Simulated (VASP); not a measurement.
# SiC (F-43m) in VASP: vibrations by perturbation theory with PBE

Aim: the vibrations by perturbation theory of SiC with PBE.

All numbers are computed with VASP 6.6.1; they aren't measurements. Logs are shortened: lines on timing, memory, paths and dates and some standing lists are left out, and cuts for length are marked.

## 1. The cell of the first run

Symmetry: F-43m, No. 216, cubic system. The conventional cell has a = 4.380 Å, b = 4.380 Å, c = 4.380 Å, α = 90.00°, β = 90.00°, γ = 90.00°. Si (site symmetry -43m) has 4 C at 1.90 Å within 2.5 Å. C (site symmetry -43m) has 4 Si at 1.90 Å within 2.5 Å.

## 2. Vibrations by perturbation theory, PBE

The input, INCAR:

```
SYSTEM = SiC
PREC = Accurate ; ENCUT = 600
EDIFF = 1E-8 ; ISMEAR = 0
SIGMA = 0.01 ; LREAL = .FALSE.
LASPH = .TRUE. ; NELM = 120
ALGO = Normal ; ISIF = 2
LWAVE = .FALSE. ; LCHARG = .TRUE.
GGA = PE ; IBRION = 8
NSW = 1 ; LEPSILON = .TRUE.
GGA_COMPAT = .FALSE.
```

The input, KPOINTS:

```
Automatic mesh
0
G
  10 10 10
  0 0 0
```

The input, POSCAR:

```
SiC
1.0
    0.0000000000      2.1898629692      2.1898629692
    2.1898629692      0.0000000000      2.1898629692
    2.1898629692      2.1898629692      0.0000000000
Si C
1 1
Direct
    0.7500000000      0.7500000000      0.7500000000
    0.0000000000      0.0000000000      0.0000000000
```

Potentials or basis: VASP PAW PBE potentials, release 64 (Si, C).

The run is started by

```sh
$ cat potpaw_PBE.64/Si/POTCAR potpaw_PBE.64/C/POTCAR > POTCAR
$ mpirun -np 1 vasp_std > vasp.out
```

OUTCAR:

```text
SYSTEM = SiC
   PREC = Accurate
   ENCUT = 600
   EDIFF = 1E-8
   ISMEAR = 0
   LREAL = .FALSE.
   LASPH = .TRUE.
   NELM = 120
   ISIF = 2
   GGA = PE
   IBRION = 8
   NSW = 1
   LEPSILON = .TRUE.

 ion  position               nearest neighbor table
   1  0.750  0.750  0.750-   2 1.90   2 1.90   2 1.90   2 1.90
   2  0.000  0.000  0.000-   1 1.90   1 1.90   1 1.90   1 1.90

  LATTYP: Found a face centered cubic cell.
 ALAT       =     4.3797259384

  Lattice vectors:

 A1 = (   0.0000000000,   2.1898629692,   2.1898629692)
 A2 = (   2.1898629692,   0.0000000000,   2.1898629692)
 A3 = (   2.1898629692,   2.1898629692,   0.0000000000)

Analysis of symmetry for initial positions (statically):
=====================================================================
 Subroutine PRICEL returns:
 Original cell was already a primitive cell.

 Routine SETGRP: Setting up the symmetry group for a
 face centered cubic supercell.

 Subroutine GETGRP returns: Found 24 space group operations
 (whereof 24 operations were pure point group operations)
 out of a pool of 48 trial point group operations.

The static configuration has the point symmetry T_d .

Analysis of symmetry for dynamics (positions and initial velocities):
=====================================================================
 Subroutine PRICEL returns:
 Original cell was already a primitive cell.

 Routine SETGRP: Setting up the symmetry group for a
 face centered cubic supercell.

 Subroutine GETGRP returns: Found 24 space group operations
 (whereof 24 operations were pure point group operations)
 out of a pool of 48 trial point group operations.

The dynamic configuration has the point symmetry T_d .

 Subroutine INISYM returns: Found 24 space group operations
 (whereof 24 operations are pure point group operations),
 and found     1 'primitive' translations

----------------------------------------------------------------------------------------

                                     Primitive cell

  volume of cell :      21.0030

  direct lattice vectors                    reciprocal lattice vectors
     0.000000000  2.189862969  2.189862969    -0.228324789  0.228324789  0.228324789
     2.189862969  0.000000000  2.189862969     0.228324789 -0.228324789  0.228324789
     2.189862969  2.189862969  0.000000000     0.228324789  0.228324789 -0.228324789

  length of vectors
     3.096933911  3.096933911  3.096933911     0.395470135  0.395470135  0.395470135

  position of ions in fractional coordinates (direct lattice)
     0.750000000  0.750000000  0.750000000
     0.000000000  0.000000000  0.000000000

  ion indices of the primitive-cell ions
   primitive index   ion index
                 1           1
                 2           2

----------------------------------------------------------------------------------------

 KPOINTS: Automatic mesh

Automatic generation of k-mesh.
 Grid dimensions read from file:
 generate k-points for:   10   10   10

 Generating k-lattice:

  Cartesian coordinates                     Fractional coordinates (reciprocal lattice)
    -0.022832479  0.022832479  0.022832479     0.100000000  0.000000000  0.000000000
     0.022832479 -0.022832479  0.022832479     0.000000000  0.100000000  0.000000000
     0.022832479  0.022832479 -0.022832479     0.000000000  0.000000000  0.100000000

  Length of vectors
     0.039547013  0.039547013  0.039547013

  Shift w.r.t. Gamma in fractional coordinates (k-lattice)
     0.000000000  0.000000000  0.000000000

 Subroutine IBZKPT returns following result:
 ===========================================

 Found     47 irreducible k-points:

 Following reciprocal coordinates:
            Coordinates               Weight
  0.000000  0.000000  0.000000      1.000000
[... 368 lines left out ...]
  energy-cutoff  :      600.00
  volume of cell :       21.00
      direct lattice vectors                 reciprocal lattice vectors
     0.000000000  2.189862969  2.189862969    -0.228324789  0.228324789  0.228324789
     2.189862969  0.000000000  2.189862969     0.228324789 -0.228324789  0.228324789
     2.189862969  2.189862969  0.000000000     0.228324789  0.228324789 -0.228324789

 POSITION                                       TOTAL-FORCE (eV/Angst)
 -----------------------------------------------------------------------------------
      3.28479      3.28479      3.28479        -0.000000     -0.000000     -0.000000
      0.00000      0.00000      0.00000         0.000000      0.000000      0.000000
 -----------------------------------------------------------------------------------
    total drift:                               -0.000000     -0.000000     -0.000000

  FREE ENERGIE OF THE ION-ELECTRON SYSTEM (eV)
  ---------------------------------------------------
  free  energy   TOTEN  =       -15.0621881359 eV

  energy  without entropy=      -15.0621881359  energy(sigma->0) =      -15.06218814

 HEAD OF MICROSCOPIC STATIC DIELECTRIC TENSOR (INDEPENDENT PARTICLE, excluding Hartree and local field effects)
 ------------------------------------------------------
           7.273600     0.000000     0.000000
           0.000000     7.273600    -0.000000
           0.000000     0.000000     7.273600
 ------------------------------------------------------

 Free energy of the ion-electron system (eV)
  ---------------------------------------------------
  ---------------------------------------------------
  free energy    TOTEN  =        -0.37817925 eV

  energy without entropy =       -0.37817925

------------------------ aborting loop because EDIFF is reached ----------------------------------------

--------------------------------------- Ionic step        2  -------------------------------------------

------------------------ aborting loop because EDIFF is reached ----------------------------------------

--------------------------------------- Ionic step        3  -------------------------------------------

------------------------ aborting loop because EDIFF is reached ----------------------------------------

 PIEZOELECTRIC TENSOR FIELD DIRECTION 3  (e Angst)
 -----------------------------------------------------------------------------
    -0.00062 -1.29057  0.00000           ( -0.00000 -0.05412  0.00000)
    -1.29057 -0.00062  0.00000           ( -0.05412 -0.00000  0.00000)
     0.00000  0.00000  0.00073           (  0.00000  0.00000 -0.00000)

 PIEZOELECTRIC TENSOR FIELD DIRECTION 3  (C/m^2)
 -----------------------------------------------------------------------------
    -0.00047 -0.98449  0.00000
    -0.98449 -0.00047  0.00000
     0.00000  0.00000  0.00056

--------------------------------------- Ionic step        4  -------------------------------------------

------------------------ aborting loop because EDIFF is reached ----------------------------------------

[... ionic steps 5 to 6 ...]

--------------------------------------- Ionic step        7  -------------------------------------------

 Free energy of the ion-electron system (eV)
  ---------------------------------------------------
  ---------------------------------------------------
  free energy    TOTEN  =        -0.12467613 eV

  energy without entropy =       -0.12467613

------------------------ aborting loop because EDIFF is reached ----------------------------------------

 INTERNAL STRAIN TENSOR  FOR ION    2  DIRECTION 1   (eV/Angst):
 -----------------------------------------------------------------------------
    -0.00785  0.00000  0.00000
     0.00000  0.00338 -7.50388
     0.00000 -7.50388  0.00338

 MACROSCOPIC STATIC DIELECTRIC TENSOR (including local field effects in DFT)
 ------------------------------------------------------
           7.039501     0.000000    -0.000000
           0.000000     7.039501     0.000000
           0.000000     0.000000     7.039501
 ------------------------------------------------------

 PIEZOELECTRIC TENSOR (including local field effects)  for field in x, y, z        (e  Angst)
          XX          YY          ZZ          XY          YZ          ZX
  --------------------------------------------------------------------------------
  x    -0.00000    -0.00000     0.00000     0.00000    -1.28798     0.00000
  y    -0.00000    -0.00000     0.00000     0.00000     0.00000    -1.28798
  z    -0.00000    -0.00000     0.00000    -1.28798     0.00000     0.00000

 PIEZOELECTRIC TENSOR (including local field effects)  for field in x, y, z        (C/m^2)
          XX          YY          ZZ          XY          YZ          ZX
  --------------------------------------------------------------------------------
  x    -0.00000    -0.00000     0.00000     0.00000    -0.98252     0.00000
  y    -0.00000    -0.00000     0.00000     0.00000     0.00000    -0.98252
  z    -0.00000    -0.00000     0.00000    -0.98252     0.00000     0.00000

 BORN EFFECTIVE CHARGES (including local field effects) (in |e|, cummulative output)
 ---------------------------------------------------------------------------------
 ion    1
    1     2.68462     0.00000     0.00000
    2     0.00000     2.68462     0.00000
    3     0.00000     0.00000     2.68462
 ion    2
    1    -2.68462     0.00000     0.00000
    2     0.00000    -2.68462     0.00000
    3     0.00000     0.00000    -2.68462

 INTERNAL STRAIN TENSOR FOR ION    2 for displacements in x,y,z  (eV/Angst):
          X           Y           Z          XY          YZ          ZX
  --------------------------------------------------------------------------------
  x    -0.00000     0.00000     0.00000     0.00000    -7.50388     0.00000
  y     0.00000    -0.00000     0.00000     0.00000     0.00000    -7.50388
  z     0.00000     0.00000    -0.00000    -7.50388     0.00000     0.00000

 SECOND DERIVATIVES (NOT SYMMETRIZED)
 ------------------------------------
               1X          1Y          1Z          2X          2Y          2Z
  1X   -18.569650    0.000000    0.000000   18.569650    0.000000    0.000000
  1Y     0.000000  -18.569650    0.000000    0.000000   18.569650    0.000000
  1Z     0.000000    0.000000  -18.569650    0.000000    0.000000   18.569650
  2X    18.570606    0.000000    0.000000  -18.570606    0.000000    0.000000
  2Y     0.000000   18.570606    0.000000    0.000000  -18.570606    0.000000
  2Z     0.000000    0.000000   18.570606    0.000000    0.000000  -18.570606

 Eigenvectors and eigenvalues of the dynamical matrix
 ----------------------------------------------------

   1 f  =   23.226520 THz   145.936529 2PiTHz  774.753310 cm-1    96.057125 meV
             X         Y         Z           dx          dy          dz
      3.284794  3.284794  3.284794    -0.547307    0.000000    0.000000
      0.000000  0.000000  0.000000     0.836932    0.000000    0.000000
[... 21 lines left out ...]
   6 f/i=    0.000274 THz     0.001722 2PiTHz    0.009140 cm-1     0.001133 meV
             X         Y         Z           dx          dy          dz
      3.284794  3.284794  3.284794    -0.836932    0.000000    0.000000
      0.000000  0.000000  0.000000    -0.547307    0.000000    0.000000

--------------------------------------------------------------------------------------------------------

 MACROSCOPIC STATIC DIELECTRIC TENSOR IONIC CONTRIBUTION
 ------------------------------------------------------
           3.343775     0.000000     0.000000
           0.000000     3.343775    -0.000000
           0.000000    -0.000000     3.343775
 ------------------------------------------------------

 ELASTIC MODULI CONTR FROM IONIC RELAXATION (kBar)
 Direction    XX          YY          ZZ          XY          YZ          ZX
 --------------------------------------------------------------------------------
 XX          -0.0000      0.0000      0.0000      0.0000     -0.0000      0.0000
 YY           0.0000     -0.0000     -0.0000      0.0000      0.0000     -0.0000
 ZZ           0.0000     -0.0000     -0.0000     -0.0000      0.0000     -0.0000
 XY           0.0000      0.0000     -0.0000   -210.1187      0.0000      0.0000
 YZ          -0.0000      0.0000      0.0000      0.0000   -210.1187      0.0000
 ZX           0.0000     -0.0000     -0.0000      0.0000      0.0000   -210.1187
 --------------------------------------------------------------------------------

 PIEZOELECTRIC TENSOR IONIC CONTR  for field in x, y, z        (C/m^2)
          XX          YY          ZZ          XY          YZ          ZX
  --------------------------------------------------------------------------------
  x     0.00000     0.00000     0.00000     0.00000     0.78872     0.00000
  y     0.00000     0.00000     0.00000    -0.00000     0.00000     0.78872
  z     0.00000    -0.00000     0.00000     0.78872     0.00000    -0.00000
```

Wall time 5.5 min (1 thread of Intel Xeon 8481C, shared host); peak memory 0.24 GiB.

Results:

```yaml
Electronic_dielectric_tensor_diagonal: 7.04
Born_charges_mean_of_the_diagonal: Si +2.68; C -2.68 e
Highest_phonon_frequency_at_Γ_LO-TO_splitting_left_out: 775 cm⁻¹
```

Phonon frequencies in cm⁻¹ (negative: imaginary):
| q point | frequencies |
| --- | --- |
| (0.000, 0.000, 0.000) | 0 0 0 775 775 775 |

Electronic dielectric tensor:
```
7.04 0.00 0.00
0.00 7.04 0.00
0.00 0.00 7.04
```

Born effective charge tensors (e):
atom 1, Si
```
2.68 0.00 0.00
0.00 2.68 0.00
0.00 0.00 2.68
```
atom 2, C
```
-2.68  0.00  0.00
 0.00 -2.68  0.00
 0.00  0.00 -2.68
```
